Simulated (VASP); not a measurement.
# HfN (I4/mmm) in VASP: further runs, part 2 of 2

VASP 6.6.1.

### Step 4. Single point, PBEsol (biaxial strain in the a-b plane: +4.5 %, then relaxed in part)

INCAR

```
PREC = Accurate
ENCUT = 520
EDIFF = 1E-6
ISMEAR = 0
SIGMA = 0.1
LREAL = F
LASPH = T
NELM = 100
ALGO = Normal
ISIF = 2
LWAVE = F
LCHARG = F
GGA = PS
NBANDS = 23
```

KPOINTS

```
regular mesh
0
Gamma
  16 16 12
```

POSCAR

```
HfN
1.0
    2.3521569709      2.3521569709      0.0000000000
   -2.3521569709      2.3521569709      0.0000000000
    0.0000000000      0.0000000000      4.4368259138
Hf N
2 2
Direct
    0.0000000000      0.0000000000      0.0000000000
    0.5000000000      0.5000000000      0.5000000000
    0.5000000000      0.5000000000      0.0000000000
    0.0000000000      0.0000000000      0.5000000000
```

Potentials or basis: VASP PAW PBE potentials, release 64 (Hf_pv, N).

Command:

```bash
$ cat potpaw_PBE.64/Hf_pv/POTCAR potpaw_PBE.64/N/POTCAR > POTCAR
$ mpirun -np 1 vasp_std > vasp.out
```

OUTCAR:

```text
PREC = Accurate
   ENCUT = 520
   EDIFF = 1E-6
   ISMEAR = 0
   LREAL = F
   LASPH = T
   NELM = 100
   ISIF = 2
   GGA = PS

 ion  position               nearest neighbor table
   1  0.000  0.000  0.000-   4 2.22   4 2.22   3 2.35   3 2.35   3 2.35   3 2.35   2 3.23   2 3.23
                             2 3.23   2 3.23   2 3.23   2 3.23   2 3.23   2 3.23
   2  0.500  0.500  0.500-   3 2.22   3 2.22   4 2.35   4 2.35   4 2.35   4 2.35   1 3.23   1 3.23
                             1 3.23   1 3.23   1 3.23   1 3.23   1 3.23   1 3.23
   3  0.500  0.500  0.000-   2 2.22   2 2.22   1 2.35   1 2.35   1 2.35   1 2.35
   4  0.000  0.000  0.500-   1 2.22   1 2.22   2 2.35   2 2.35   2 2.35   2 2.35

  LATTYP: Found a simple tetragonal cell.
 ALAT       =     3.3264522891
 C/A-ratio  =     1.3338011576

  Lattice vectors:

 A1 = (   2.3521569709,   2.3521569709,   0.0000000000)
 A2 = (  -2.3521569709,   2.3521569709,   0.0000000000)
 A3 = (   0.0000000000,   0.0000000000,   4.4368259138)

Analysis of symmetry for initial positions (statically):
=====================================================================
 Subroutine PRICEL returns following result:

  LATTYP: Found a body centered tetragonal cell.
 ALAT       =     3.3264522891
 C/A-ratio  =     1.3338011576

  Lattice vectors:

 A1 = (   0.0000000000,  -2.3521569709,  -2.2184129569)
 A2 = (   0.0000000000,   2.3521569709,  -2.2184129569)
 A3 = (   2.3521569709,   0.0000000000,   2.2184129569)

   2 primitive cells build up your supercell.

 Routine SETGRP: Setting up the symmetry group for a
 simple tetragonal supercell.

 Subroutine GETGRP returns: Found 16 space group operations
 (whereof 16 operations were pure point group operations)
 out of a pool of 16 trial point group operations.

The static configuration has the point symmetry D_4h.

Analysis of symmetry for dynamics (positions and initial velocities):
=====================================================================
 Subroutine PRICEL returns following result:

  LATTYP: Found a body centered tetragonal cell.
 ALAT       =     3.3264522891
 C/A-ratio  =     1.3338011576

  Lattice vectors:

 A1 = (   0.0000000000,  -2.3521569709,  -2.2184129569)
 A2 = (   0.0000000000,   2.3521569709,  -2.2184129569)
 A3 = (   2.3521569709,   0.0000000000,   2.2184129569)

   2 primitive cells build up your supercell.

 Routine SETGRP: Setting up the symmetry group for a
 simple tetragonal supercell.

 Subroutine GETGRP returns: Found 16 space group operations
 (whereof 16 operations were pure point group operations)
 out of a pool of 16 trial point group operations.

The dynamic configuration has the point symmetry D_4h.

 Subroutine INISYM returns: Found 16 space group operations
 (whereof 16 operations are pure point group operations),
 and found     2 'primitive' translations

----------------------------------------------------------------------------------------

                                     Primitive cell

  volume of cell :      24.5474

  direct lattice vectors                    reciprocal lattice vectors
     0.000000000 -2.352156971 -2.218412957     0.212570847 -0.212570847 -0.225386350
     0.000000000  2.352156971 -2.218412957     0.212570847  0.212570847 -0.225386350
     2.352156971  0.000000000  2.218412957     0.425141694  0.000000000  0.000000000

[... 31 lines left out ...]
     0.000000000  0.000000000  0.000000000

 Subroutine IBZKPT returns following result:
 ===========================================

 Found    315 irreducible k-points:

 Following reciprocal coordinates:
            Coordinates               Weight
  0.000000  0.000000  0.000000      1.000000
  0.062500  0.000000  0.000000      4.000000
  0.125000  0.000000  0.000000      4.000000
  0.187500  0.000000  0.000000      4.000000
  0.250000  0.000000  0.000000      4.000000
  0.312500  0.000000  0.000000      4.000000
[... 16 lines left out ...]
  0.437500  0.125000  0.000000      8.000000
  0.500000  0.125000  0.000000      4.000000
 [... further k-points ...]
   k-points           NKPTS =    315   k-points in BZ     NKDIM =    315   number of bands    NBANDS=     23
   number of dos      NEDOS =    301   number of ions     NIONS =      4
   total plane-waves  NPLWV =  28224
   dimension x,y,z NGX =    28 NGY =   28 NGZ =   36
   dimension x,y,z NGXF=    56 NGYF=   56 NGZF=   72
   ions per type =               2   2
   NGX,Y,Z   is equivalent  to a cutoff of  13.99, 13.99, 13.49 a.u.
   NGXF,Y,Z  is equivalent  to a cutoff of  27.99, 27.99, 26.98 a.u.
 SYSTEM =  unknown system
   PREC   = accura    normal or accurate (medium, high low for compatibility)
   ISTART =      0    job   : 0-new  1-cont  2-samecut
   ICHARG =      2    charge: 1-file 2-atom 10-const
   ISPIN  =      1    spin polarized calculation?
   LNONCOLLINEAR =      F non collinear calculations
   LSORBIT =      F    spin-orbit coupling
   LASPH  =      T    aspherical Exc in radial PAW
   ENCUT  =  520.0 eV  38.22 Ry    6.18 a.u.   6.18  6.18  8.25*2*pi/ulx,y,z
   NELM   =    100;   NELMIN=  2; NELMDL= -5     # of ELM steps
   EDIFF  = 0.1E-05   stopping-criterion for ELM
   LREAL  =      F    real-space projection
   EDIFFG = 0.1E-04   stopping-criterion for IOM
   NSW    =      0    number of steps for IOM
   IBRION =     -1    ionic relax: 0-MD 1-quasi-New 2-CG
   NFREE  =      0    steps in history (QN), initial steepest desc. (CG)
   ISIF   =      2    stress and relaxation
   ISYM   =      2    0-nonsym 1-usesym 2-fastsym
   POTIM  = 0.5000    time-step for ionic-motion
   TEBEG  =    0.0;   TEEND  =   0.0 temperature during run
   PSTRESS=    0.0 pullay stress
   NELECT =      30.0000    total number of electrons
   NUPDOWN=      -1.0000    fix difference up-down
   EMIN   =  10.00;   EMAX   =-10.00  energy-range for DOS
   EFERMI =   0.00;   METHOD = LEGACY
   ISMEAR =     0;   SIGMA  =   0.10  broadening in eV -4-tet -1-fermi 0-gaus
   EFERMI_NEDOS =   21; number of points for ismear=-14 and -15
   IALGO  =     38    algorithm
   IMIX   =      4    mixing-type and parameters
     AMIX     =   0.40;   BMIX     =  1.00
     AMIX_MAG =   1.60;   BMIX_MAG =  1.00
  volume/ion in A,a.u.               =      12.27        82.83
  Fermi-wavevector in a.u.,A,eV,Ry     =   1.389218  2.625240 26.258228  1.929925
  Thomas-Fermi vector in A             =   2.513269
   LORBIT       =      0    0 simple, 1 ext, 2 COOP (PROOUT), +10 PAW based schemes
   GGA     = PS    functional components
   LHFCALC =     F    Hartree Fock is set to
   AEXX    =    0.0000 exact exchange contribution
   IVDW    =     0    specifies the selected vdW correction
   LEPSILON=     F    determine dielectric tensor
   LRPA    =     F    only Hartree local field effects (RPA)
 non-spin polarized calculation
 Gauss-broadening in eV      SIGMA  =   0.10
  energy-cutoff  :      520.00
  volume of cell :       49.09
 maximum number of plane-waves:      1360
 NGX is ok and might be reduce to    28

 number of electron      29.9999996 magnetization

 Free energy of the ion-electron system (eV)
  ---------------------------------------------------
  ext. energy  EPLUGINS =         0.00000000
  ---------------------------------------------------
  free energy    TOTEN  =       -45.60273371 eV

  energy without entropy =      -45.59574595  energy(sigma->0) =      -45.59923983

 E-fermi :   7.6553     XC(G=0): -12.5626

 val. band max:        7.6522443452   @ k =   0.1250   0.0000   0.1667
 cond. band min:       7.6572603048   @ k =   0.4375   0.1875   0.1667
 fundamental gap:      0.0050159596
 Fermi energy:         7.6552675870

 k-point     1 :       0.0000    0.0000    0.0000
  band No.  band energies     occupation
      1     -24.2493      2.00000
      2     -23.9577      2.00000
      3     -23.9577      2.00000
      4     -23.6628      2.00000
      5     -23.6628      2.00000
      6     -23.5997      2.00000
[... 613 lines left out ...]
     22      12.4861      0.00000
     23      13.7911      0.00000

 [... further k-points ...]
[... 5 lines left out ...]
  --------------------------------------------------------------------------------------
  -------------------------------------------------------------------------------------
  Total       -7.9155443     -7.9155443     -0.6586759      0.0000000      0.0000000      0.0000000
  in kB     -258.3190172   -258.3190172    -21.4954909      0.0000000      0.0000000      0.0000000
  external PRESSURE =    -179.3778418 kB  Pullay stress =       0.0000000 kB

 VOLUME and BASIS-vectors are now :
 -----------------------------------------------------------------------------
  energy-cutoff  :      520.00
  volume of cell :       49.09
      direct lattice vectors                 reciprocal lattice vectors
     2.352156971  2.352156971  0.000000000     0.212570847  0.212570847  0.000000000
    -2.352156971  2.352156971  0.000000000    -0.212570847  0.212570847  0.000000000
     0.000000000  0.000000000  4.436825914     0.000000000  0.000000000  0.225386350

 POSITION                                       TOTAL-FORCE (eV/Angst)
 -----------------------------------------------------------------------------------
      0.00000      0.00000      0.00000        -0.000000     -0.000000     -0.000000
      0.00000      2.35216      2.21841        -0.000000      0.000000      0.000000
      0.00000      2.35216      0.00000         0.000000      0.000000     -0.000000
      0.00000      0.00000      2.21841         0.000000     -0.000000     -0.000000
 -----------------------------------------------------------------------------------
    total drift:                               -0.000000      0.000000      0.000000

  FREE ENERGIE OF THE ION-ELECTRON SYSTEM (eV)
  ---------------------------------------------------
  free  energy   TOTEN  =       -45.6027337125 eV

  energy  without entropy=      -45.5957459495  energy(sigma->0) =      -45.59923983
```

stdout:

```text
POSCAR found type information on POSCAR HfN
 POSCAR found :  2 types and       4 ions
 scaLAPACK will be used
 -----------------------------------------------------------------------------
|                                                                             |
|                                                                             |
|     You enforced a specific xc type in the INCAR file but a different       |
|     I HOPE YOU KNOW WHAT YOU ARE DOING!                                     |
|                                                                             |
 -----------------------------------------------------------------------------

 LDA part: xc-table for (Slater+PW92), standard interpolation
 POSCAR, INCAR and KPOINTS ok, starting setup
 FFT: planning ... GRIDC
 FFT: planning ... GRID_SOFT
 FFT: planning ... GRID
 WAVECAR not read
 entering main loop
```

Run time: 2 min. Hardware: 1 thread of Intel Xeon 6975P-C (Granite Rapids), shared host; peak memory 0.41 GiB.

Results:

| Property | Result |
| --- | --- |
| Free energy | -45.6027 eV |
| Pressure | -17.9 GPa |
| Band gap on the k mesh | zero (bands 15 and 16 overlap by 6.34 eV) |

Caveat: the cell differs from its parent crystal (biaxial strain in the a-b plane: +4.5 %, then relaxed in part); the stress differs along the axes, from -26 to -2 GPa; the PAW data sets were made with another functional, which shifts forces and pressure a little; spin-orbit coupling is left out, which moves the levels of the heavy elements.

### Step 5. Overview

| cell | gap on the mesh (eV) | pressure (GPa) |
| --- | --- | --- |
| a = 3.279, b = 3.279, c = 4.458 Å, 4 atoms | none | -13.8 |
| a = 3.326, b = 3.326, c = 4.380 Å, 4 atoms | none | -14.2 |
| a = 3.326, b = 3.326, c = 4.437 Å, 4 atoms | none | -17.9 |

Alike in all rows: task single point; level PBEsol; potentials or basis VASP PAW PBE potentials, release 64 (Hf_pv, N); no spin polarisation; k mesh 16 × 16 × 12; cutoff (eV) 520; smearing gaussian 0.1 eV.

Caveats: the PAW data sets were made with another functional, which shifts forces and pressure a little; spin-orbit coupling is left out, which moves the levels of the heavy elements; the stress differs along the axes, from -20 to -2 GPa (at least some runs); the stress differs along the axes, from -25 to 7 GPa (at least some runs); the stress differs along the axes, from -26 to -2 GPa (at least some runs).

Absolute energies hang on the potentials; compare differences alone.
